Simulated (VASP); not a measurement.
CdSiN2: single point with PBE

The system is CdSiN2.

```
CELL_PARAMETERS angstrom
3.03399 0.00000 0.00000
0.00000 3.03399 0.00000
0.00000 0.00000 5.11023
ATOMIC_POSITIONS crystal
Cd 0.00000 0.00000 0.00000
N 0.00000 0.50000 0.31974
N 0.50000 0.00000 0.68026
Si 0.50000 0.50000 0.50000
```

```yaml
Program: VASP 6.6.1
Task: single point
Functional: PBE
Potentials_or_basis: VASP PAW PBE potentials, release 64 (Cd, N, Si)
Cutoff: 600 eV
k_mesh: 6 × 6 × 4
Occupations: fermi-dirac, width 0.02 eV
Spin: non-collinear spin, zero start, spin-orbit coupling
Starting_moments: "[[0.0, 0.0, 0.0], [0.0, 0.0, 0.0], [0.0, 0.0, 0.0], [0.0, 0.0, 0.0]] μB"
Dipole_correction: no
Further_INCAR_settings: ALGO = Normal; EDIFF = 1e-06; NBANDS = 40
```

```json
{
 "Pressure": "5.1 GPa",
 "Largest force": "0.018 eV/Å",
 "Net moment": "0.00 μB per cell",
 "Valence electrons inside the program's atomic spheres": "Cd 10.41; N 3.80; Si 1.59"
}
```

Forces in eV/Å, atoms in the order of the input:
```
Cd   0.000  0.000  0.000
N    0.000  0.000  0.018
N    0.000  0.000 -0.018
Si   0.000  0.000  0.000
```

Moments on the atoms (μB; x, y, z):
```
Cd  0.00 0.00 0.00
N   0.00 0.00 0.00
N   0.00 0.00 0.00
Si  0.00 0.00 0.00
```

It took 5.1 min on 1 thread of Intel Xeon 8481C, with other jobs on the host, peak memory 0.33 GiB.

Caveat: the cell stands under pressure.
